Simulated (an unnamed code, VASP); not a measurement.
## One calculation of Bi2Se3, two programs

```
Bi Se
1.0
     2.03400    1.17433    9.37253
    -2.03400    1.17433    9.37253
     0.00000   -2.34866    9.37253
Bi Se
2 3
Direct
  0.40080 0.40080 0.40080
  0.59920 0.59920 0.59920
  0.00000 0.00000 0.00000
  0.21170 0.21170 0.21170
  0.78830 0.78830 0.78830
```

Alike in both runs: task single point; functional PBEsol; k mesh 6 × 6 × 6; no spin polarisation.

```csv
,VASP,unnamed code
version,VASP 6.6.1,unnamed code
potentials or method,"VASP PAW PBE potentials, release 64 (Bi_d, Se), cutoff 520 eV","plane waves, PAW"
occupations,"gaussian, width 0.01 eV",fixed
valence electrons in the cell,48,78
```

```csv
,VASP,unnamed code,unnamed code less VASP
pressure (GPa),3.6,3.5,-0.07
```

VASP's potentials were made for PBE, not for PBEsol. VASP's potentials hold 48 valence electrons a cell and the unnamed code's 78, so a difference there can come from the potentials and not from the codes.

Spin-orbit coupling is off throughout.
